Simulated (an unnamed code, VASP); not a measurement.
InP in VASP and in the unnamed code

File INCAR:

```
PREC = Accurate ; ENCUT = 520
EDIFF = 1E-7 ; ISMEAR = 0
SIGMA = 0.05 ; LREAL = F
LASPH = T ; NELM = 100
ALGO = Fast ; ISIF = 2
LWAVE = F ; LCHARG = F
LDIPOL = T ; IDIPOL = 3
DIPOL = 0.5 0.5 0.500 ; GGA = PE
NBANDS = 46
```

The input KPOINTS:

```
Automatic mesh
0
Gamma
  8 8 1
```

Contents of POSCAR:

```
InP
1.0
    4.2144047934      0.0000000000      0.0000000000
    0.0000000000      4.2144047934      0.0000000000
    0.0000000000      0.0000000000     25.4301197284
P In
4 4
Direct
    0.0000000000      0.5000000000      0.2949258627
    0.5000000000      0.0000000000      0.4121110840
    0.0000000000      0.5000000000      0.5292963053
    0.5000000000      0.0000000000      0.6464815266
    0.5000000000      0.5000000000      0.3535184734
    0.0000000000      0.0000000000      0.4707036947
    0.5000000000      0.5000000000      0.5878889160
    0.0000000000      0.0000000000      0.7050741373
```

Input for the unnamed code:

```yaml
crystal:
  lattice:
    - [4.2144047934, 0.0, 0.0]
    - [0.0, 4.2144047934, 0.0]
    - [0.0, 0.0, 25.4301197284]
  atoms:
    - { symbol: P, position: [0.0, 0.5, 0.2949258627] }
    - { symbol: In, position: [0.5, 0.5, 0.3535184734] }
    - { symbol: P, position: [0.5, 0.0, 0.412111084] }
    - { symbol: In, position: [0.0, 0.0, 0.4707036947] }
    - { symbol: P, position: [0.0, 0.5, 0.5292963053] }
    - { symbol: In, position: [0.5, 0.5, 0.587888916] }
    - { symbol: P, position: [0.5, 0.0, 0.6464815266] }
    - { symbol: In, position: [0.0, 0.0, 0.7050741373] }
basis:
  ecutwfc: 420
kpoints:
  mp_grid: { grid: [8, 8, 1] }
hamiltonian:
  xc: pbe
scf:
  occupations: { method: gaussian, width: 0.05 }
output:
  forces: true
  stress: true
  eigenvalues: true
  write_density: true
  write_potential: true
  elf: true
  volumetric_format: npy
efield:
  axis: 3
  dipole_correction: true
  ramp_width: 0.04
```

Alike in both runs: task single point; functional PBE; k mesh 8 × 8 × 1; occupations gaussian, width 0.05 eV; no spin polarisation.

```csv
,VASP,unnamed code
version,VASP 6.6.1,unnamed code
potentials or method,"VASP PAW PBE potentials, release 64 (P, In_d)","scalar-relativistic, plane waves, PAW"
plane-wave cutoff (eV),520,420
valence electrons in the cell,72,72
```

The unnamed code gave:

- gap on the k mesh at the Fermi level (eV): none
- rms of the force components (eV/Å): 0.207

Estimate VASP's values.

gap on the k mesh at the Fermi level (eV): none; rms of the force components (eV/Å): 0.208.

A gap of «none» marks a metal or a gap that the smearing closes. The unnamed code's warnings: xc potential rough in thin density.

Time and hardware:

- unnamed code: 63 s of wall time on 1 thread of a virtual AMD Turin (Zen 5), started by `dft run input.yaml --threads 1 --pin off --max-ram 2560MiB --backend cpu --events-out ev --progress --plain --runs-dir out`.

Each time is that of a single run on a host shared with other jobs, which can slow it. A run may also have computed things that aren't shown. The unnamed code was a development build. These times show the scale of the cost.
